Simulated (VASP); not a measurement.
# MgSe in VASP: single point with PBEsol

Aim: the single point of MgSe with PBEsol.

All numbers are computed with VASP 6.6.1; they aren't measurements. Logs are shortened: lines on timing, memory, paths and dates and some standing lists are left out, and cuts for length are marked.

## Step 1: The cell of the first run

The cell holds a repeated cell, 18 atoms: a = 4.198 Å, b = 4.198 Å, c = 30.849 Å, α = 90.00°, β = 90.00°, γ = 120.00°.

## Step 2: Single point, PBEsol

Input file INCAR:

```
SYSTEM = MgSe
  PREC = Accurate
  ENCUT = 520
  EDIFF = 1E-6
  ISMEAR = 0
  SIGMA = 0.03
  LREAL = .False.
  LASPH = .True.
  NELM = 120
  ALGO = Normal
  ISIF = 2
  LWAVE = .False.
  LCHARG = .False.
  GGA = PS
  NBANDS = 51
  GGA_COMPAT = .False.
```

Input file KPOINTS:

```
regular mesh
0
Gamma
  12 12 2
  0 0 0
```

Input file POSCAR:

```
MgSe
1.0
    4.1979968715      0.0000000288      0.0000000000
   -2.0989984607      3.6355719214      0.0000000000
    0.0000000000      0.0000000000     30.8488520578
Mg Se
9 9
Direct
    0.0000000000      0.0000000000     -0.0000000144
    0.3333333333      0.6666666667      0.1111110967
    0.6666666667      0.3333333333      0.2222222078
    0.0000000000      0.0000000000      0.3333333190
    0.3333333333      0.6666666667      0.4444444301
    0.6666666667      0.3333333333      0.5555555412
    0.0000000000      0.0000000000      0.6666666523
    0.3333333333      0.6666666667      0.7777777634
    0.6666666667      0.3333333333      0.8888888745
    0.0000000000      0.0000000000      0.0833333154
    0.3333333333      0.6666666667      0.1944444265
    0.6666666667      0.3333333333      0.3055555376
    0.0000000000      0.0000000000      0.4166666487
    0.3333333333      0.6666666667      0.5277777598
    0.6666666667      0.3333333333      0.6388888709
    0.0000000000      0.0000000000      0.7499999820
    0.3333333333      0.6666666667      0.8611110931
    0.6666666667      0.3333333333      0.9722222043
```

Potentials or basis: VASP PAW PBE potentials, release 64 (Mg, Se).

Run with:

```sh
cat potpaw_PBE.64/Mg/POTCAR potpaw_PBE.64/Se/POTCAR > POTCAR
mpirun -np 1 vasp_std > vasp.out
```

OUTCAR:

```text
SYSTEM = MgSe
   PREC = Accurate
   ENCUT = 520
   EDIFF = 1E-6
   ISMEAR = 0
   LREAL = .False.
   LASPH = .True.
   NELM = 120
   ISIF = 2
   GGA = PS

 ion  position               nearest neighbor table
   1  0.000  0.000  1.000-  10 2.57  18 2.57  18 2.57  18 2.57
   2  0.333  0.667  0.111-  11 2.57  10 2.57  10 2.57  10 2.57
   3  0.667  0.333  0.222-  12 2.57  11 2.57  11 2.57  11 2.57
   4  0.000  0.000  0.333-  13 2.57  12 2.57  12 2.57  12 2.57
   5  0.333  0.667  0.444-  14 2.57  13 2.57  13 2.57  13 2.57
   6  0.667  0.333  0.556-  15 2.57  14 2.57  14 2.57  14 2.57
[... 10 lines left out ...]
  17  0.333  0.667  0.861-   8 2.57   9 2.57   9 2.57   9 2.57
  18  0.667  0.333  0.972-   9 2.57   1 2.57   1 2.57   1 2.57

  LATTYP: Found a hexagonal cell.
 ALAT       =     4.1979968715
 C/A-ratio  =     7.3484695206

  Lattice vectors:

 A1 = (   4.1979968715,   0.0000000288,   0.0000000000)
 A2 = (  -2.0989984607,   3.6355719214,   0.0000000000)
 A3 = (   0.0000000000,   0.0000000000,  30.8488520578)

Analysis of symmetry for initial positions (statically):
=====================================================================
 Subroutine PRICEL returns following result:

  LATTYP: Found a face centered cubic cell.
 ALAT       =     5.9368642673

  Lattice vectors:

 A1 = (   2.0989984439,  -1.2118572974,   3.4276502283)
 A2 = (  -0.0000000168,   2.4237146240,   3.4276502283)
 A3 = (  -2.0989984270,  -1.2118573266,   3.4276502314)

   9 primitive cells build up your supercell.

 Routine SETGRP: Setting up the symmetry group for a
 hexagonal supercell.

 Subroutine GETGRP returns: Found  6 space group operations
 (whereof  6 operations were pure point group operations)
 out of a pool of 24 trial point group operations.

The static configuration has the point symmetry C_3v.

Analysis of symmetry for dynamics (positions and initial velocities):
=====================================================================
 Subroutine PRICEL returns following result:

  LATTYP: Found a face centered cubic cell.
 ALAT       =     5.9368642673

  Lattice vectors:

 A1 = (   2.0989984439,  -1.2118572974,   3.4276502283)
 A2 = (  -0.0000000168,   2.4237146240,   3.4276502283)
 A3 = (  -2.0989984270,  -1.2118573266,   3.4276502314)

   9 primitive cells build up your supercell.

 Routine SETGRP: Setting up the symmetry group for a
 hexagonal supercell.
[... 108 lines left out ...]
   NSW    =      0    number of steps for IOM
   IBRION =     -1    ionic relax: 0-MD 1-quasi-New 2-CG
   NFREE  =      0    steps in history (QN), initial steepest desc. (CG)
   ISIF   =      2    stress and relaxation
   ISYM   =      2    0-nonsym 1-usesym 2-fastsym
   POTIM  = 0.5000    time-step for ionic-motion
   TEBEG  =    0.0;   TEEND  =   0.0 temperature during run
   PSTRESS=    0.0 pullay stress
   NELECT =      72.0000    total number of electrons
   NUPDOWN=      -1.0000    fix difference up-down
   EMIN   =  10.00;   EMAX   =-10.00  energy-range for DOS
   EFERMI =   0.00;   METHOD = LEGACY
   ISMEAR =     0;   SIGMA  =   0.03  broadening in eV -4-tet -1-fermi 0-gaus
   EFERMI_NEDOS =   21; number of points for ismear=-14 and -15
   IALGO  =     38    algorithm
   IMIX   =      4    mixing-type and parameters
     AMIX     =   0.40;   BMIX     =  1.00
     AMIX_MAG =   1.60;   BMIX_MAG =  1.00
  volume/ion in A,a.u.               =      26.16       176.51
  Fermi-wavevector in a.u.,A,eV,Ry     =   0.875456  1.654372 10.427823  0.766423
  Thomas-Fermi vector in A             =   1.995129
   LORBIT       =      0    0 simple, 1 ext, 2 COOP (PROOUT), +10 PAW based schemes
   GGA     = PS    functional components
   LHFCALC =     F    Hartree Fock is set to
   AEXX    =    0.0000 exact exchange contribution
   IVDW    =     0    specifies the selected vdW correction
   LEPSILON=     F    determine dielectric tensor
   LRPA    =     F    only Hartree local field effects (RPA)
 non-spin polarized calculation
 Gauss-broadening in eV      SIGMA  =   0.03
  energy-cutoff  :      520.00
  volume of cell :      470.82
 maximum number of plane-waves:     12732
 NGX is ok and might be reduce to    32
   NGX = 15   NGY = 15   NGZ =115

 number of electron      71.9999999 magnetization

 Free energy of the ion-electron system (eV)
  ---------------------------------------------------
  ext. energy  EPLUGINS =         0.00000000
  ---------------------------------------------------
  free energy    TOTEN  =       -72.05376102 eV

  energy without entropy =      -72.05376102  energy(sigma->0) =      -72.05376102

 E-fermi :   0.7563     XC(G=0):  -8.3734

 val. band max:        0.6097994598   @ k =   0.0000   0.0000   0.0000
 cond. band min:       3.1323260939   @ k =   0.0000   0.0000   0.0000
 fundamental gap:      2.5225266342
 Fermi energy:         0.7563237484

 k-point     1 :       0.0000    0.0000    0.0000
  band No.  band energies     occupation
      1     -11.0304      2.00000
      2     -10.9715      2.00000
      3     -10.9715      2.00000
      4     -10.8144      2.00000
      5     -10.8144      2.00000
      6     -10.6201      2.00000
[... 1213 lines left out ...]
     47       6.0126      0.00000
     48       6.2425      0.00000

 [... further k-points ...]

 [bands above 48 left out]

------------------------ aborting loop because EDIFF is reached ----------------------------------------

  FORCE on cell =-STRESS in cart. coord.  units (eV):
  Direction    XX          YY          ZZ          XY          YZ          ZX
  --------------------------------------------------------------------------------------
  -------------------------------------------------------------------------------------
  Total        0.0146990      0.0146990      0.0144345     -0.0000000      0.0000000     -0.0000000
  in kB        0.0500199      0.0500199      0.0491199     -0.0000000      0.0000000     -0.0000000
  external PRESSURE =       0.0497199 kB  Pullay stress =       0.0000000 kB

 VOLUME and BASIS-vectors are now :
 -----------------------------------------------------------------------------
  energy-cutoff  :      520.00
  volume of cell :      470.82
      direct lattice vectors                 reciprocal lattice vectors
     4.197996872  0.000000029  0.000000000     0.238208847  0.137529944  0.000000000
    -2.098998461  3.635571921  0.000000000    -0.000000002  0.275059885  0.000000000
     0.000000000  0.000000000 30.848852058     0.000000000  0.000000000  0.032416117

 POSITION                                       TOTAL-FORCE (eV/Angst)
 -----------------------------------------------------------------------------------
      0.00000      0.00000     30.84885         0.000000      0.000000     -0.000001
     -0.00000      2.42371      3.42765         0.000000      0.000000     -0.000001
      2.09900      1.21186      6.85530         0.000000      0.000000     -0.000001
      0.00000      0.00000     10.28295         0.000000     -0.000000     -0.000001
     -0.00000      2.42371     13.71060         0.000000     -0.000000     -0.000001
      2.09900      1.21186     17.13825         0.000000     -0.000000     -0.000001
[... 10 lines left out ...]
     -0.00000      2.42371     26.56429        -0.000000     -0.000000      0.000001
      2.09900      1.21186     29.99194        -0.000000      0.000000      0.000001
 -----------------------------------------------------------------------------------
    total drift:                               -0.000001      0.000000      0.000000

  FREE ENERGIE OF THE ION-ELECTRON SYSTEM (eV)
  ---------------------------------------------------
  free  energy   TOTEN  =       -72.0537610225 eV

  energy  without entropy=      -72.0537610225  energy(sigma->0) =      -72.05376102
```

OSZICAR:

```text
N       E                     dE             d eps       ncg     rms          rms(c)
DAV:   1     0.337717277016E+03    0.33772E+03   -0.26249E+04  3876   0.113E+03
DAV:   2    -0.356987422665E+02   -0.37342E+03   -0.35795E+03  5127   0.172E+02
DAV:   3    -0.746348099862E+02   -0.38936E+02   -0.38785E+02  4676   0.606E+01
DAV:   4    -0.753054366750E+02   -0.67063E+00   -0.66980E+00  4813   0.940E+00
DAV:   5    -0.753132056121E+02   -0.77689E-02   -0.77664E-02  4973   0.106E+00    0.877E+00
DAV:   6    -0.724285196760E+02    0.28847E+01   -0.52208E+00  4421   0.545E+00    0.541E+00
DAV:   7    -0.720433573353E+02    0.38516E+00   -0.18698E+00  4679   0.332E+00    0.260E+00
DAV:   8    -0.720528349495E+02   -0.94776E-02   -0.65296E-02  4533   0.850E-01    0.398E-01
DAV:   9    -0.720526131298E+02    0.22182E-03   -0.10474E-03  5005   0.117E-01    0.269E-01
DAV:  10    -0.720539308943E+02   -0.13178E-02   -0.47235E-03  4554   0.191E-01    0.162E-01
DAV:  11    -0.720537543909E+02    0.17650E-03   -0.51022E-04  4762   0.571E-02    0.376E-02
DAV:  12    -0.720537599301E+02   -0.55392E-05   -0.37546E-05  4656   0.181E-02    0.431E-03
DAV:  13    -0.720537613398E+02   -0.14097E-05   -0.60970E-06  4370   0.656E-03    0.639E-03
DAV:  14    -0.720537610225E+02    0.31736E-06   -0.76708E-07  2911   0.244E-03
   1 F= -.72053761E+02 E0= -.72053761E+02  d E =-.786329E-14
```

stdout:

```text
POSCAR found type information on POSCAR MgSe
 POSCAR found :  2 types and      18 ions
 scaLAPACK will be used
 -----------------------------------------------------------------------------
|                                                                             |
|                                                                             |
|     You have a (more or less) 'large supercell' and for larger cells it     |
|     might be more efficient to use real-space projection operators.         |
|     Therefore, try LREAL= Auto in the INCAR file.                           |
|     Mind: For very accurate calculation, you might also keep the            |
|     reciprocal projection scheme (i.e. LREAL=.FALSE.).                      |
|                                                                             |
 -----------------------------------------------------------------------------

 -----------------------------------------------------------------------------
|                                                                             |
|                                                                             |
|     You enforced a specific xc type in the INCAR file but a different       |
|     I HOPE YOU KNOW WHAT YOU ARE DOING!                                     |
|                                                                             |
 -----------------------------------------------------------------------------

 LDA part: xc-table for (Slater+PW92), standard interpolation
 POSCAR, INCAR and KPOINTS ok, starting setup
 FFT: planning ... GRIDC
 FFT: planning ... GRID_SOFT
 FFT: planning ... GRID
 WAVECAR not read
 entering main loop
```

Run time: 34 min. Hardware: 1 thread of Intel Xeon 8259CL, shared host; peak memory 0.99 GiB.

What came out:

| Property | Result |
| --- | --- |
| Free energy | -72.0538 eV |
| Pressure | 0.0 GPa |
| Band gap on the k mesh | 2.52 eV |

Levels at points of the mesh, in eV from the valence-band top:
```tsv
k point	band 32	band 33	band 34	band 35	band 36	band 37	band 38	band 39	band 40	band 41
(0.00, 0.00, 0.00)	-0.05	-0.05	0.00	0.00	0.00	2.52	3.16	3.16	3.98	3.98
(0.50, 0.00, 0.00)	-0.59	-0.47	-0.47	-0.40	-0.40	3.28	3.63	3.63	4.28	4.28
(0.00, 0.00, 0.50)	-0.10	-0.01	-0.01	-0.01	-0.01	2.72	2.72	3.63	3.63	4.15
(0.50, 0.00, 0.50)	-0.72	-0.48	-0.48	-0.37	-0.37	3.38	3.38	3.96	3.96	4.15
```

Caveat: the PAW data sets were made with another functional, which shifts forces and pressure a little.
